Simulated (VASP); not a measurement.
Set up this calculation in VASP 6.6.1, as the native input.

| Item | Value |
| --- | --- |
| Task | single point |
| Functional | PBE |
| Dispersion | D4 |
| Potentials or basis | VASP PAW PBE potentials, release 64 (Sb) |
| Cutoff | 400 eV |
| k mesh | 6 × 6 × 1 |
| Occupations | gaussian, width 0.04 eV |
| Spin | no spin polarisation |
| Dipole correction | yes |
| Further INCAR settings | ALGO = Normal; EDIFF = 1e-06; NBANDS = 24; NELMDL = -8 |

The structure of Sb lies in POSCAR:

```
Sb
1.0
    7.1399452950      0.0000000000      0.0000000000
   -3.5699726475      6.1833739761      0.0000000000
    0.0000000000      0.0000000000     22.7300000000
Sb
6
Direct
    0.7777780000      0.5555560000      0.6020333467
    0.4478691484      0.9020384963      0.5994384770
    0.1207266856      0.2335115757      0.5986432442
    0.4424295888      0.2260360706      0.6741867058
    0.1200219639      0.5641777146      0.6716754156
    0.7836823294      0.9003707728      0.6700377588
```

The input as run:

INCAR

```
PREC = Accurate
ENCUT = 400
EDIFF = 1E-6
ISMEAR = 0
SIGMA = 0.04
LREAL = F
LASPH = T
NELM = 120
ALGO = Normal
ISIF = 2
LWAVE = F
LCHARG = T
LDIPOL = T
IDIPOL = 3
DIPOL = 0.5 0.5 0.636
GGA = PE
IVDW = 13
LELF = T
LVHAR = T
LVACPOTAV = T
NBANDS = 24
GGA_COMPAT = F
NELMDL = -8
```

KPOINTS

```
regular mesh
0
Gamma
  6 6 1
```

Potentials or basis: VASP PAW PBE potentials, release 64 (Sb).

Run with:

```sh
$ cat potpaw_PBE.64/Sb/POTCAR > POTCAR
$ mpirun -np 1 vasp_std > vasp.out
```

Results of the run:

```
Largest force              : 0.109 eV/Å
Band gap on the k mesh     : 1.30 eV
Dispersion energy per atom : -0.268 eV
```

Caveat: spin-orbit coupling is left out, which moves the levels of the heavy elements.

Run time: 15 min on 1 thread of Oxide Virtual Turin-like Processor, on a shared host, peak memory 0.73 GiB.
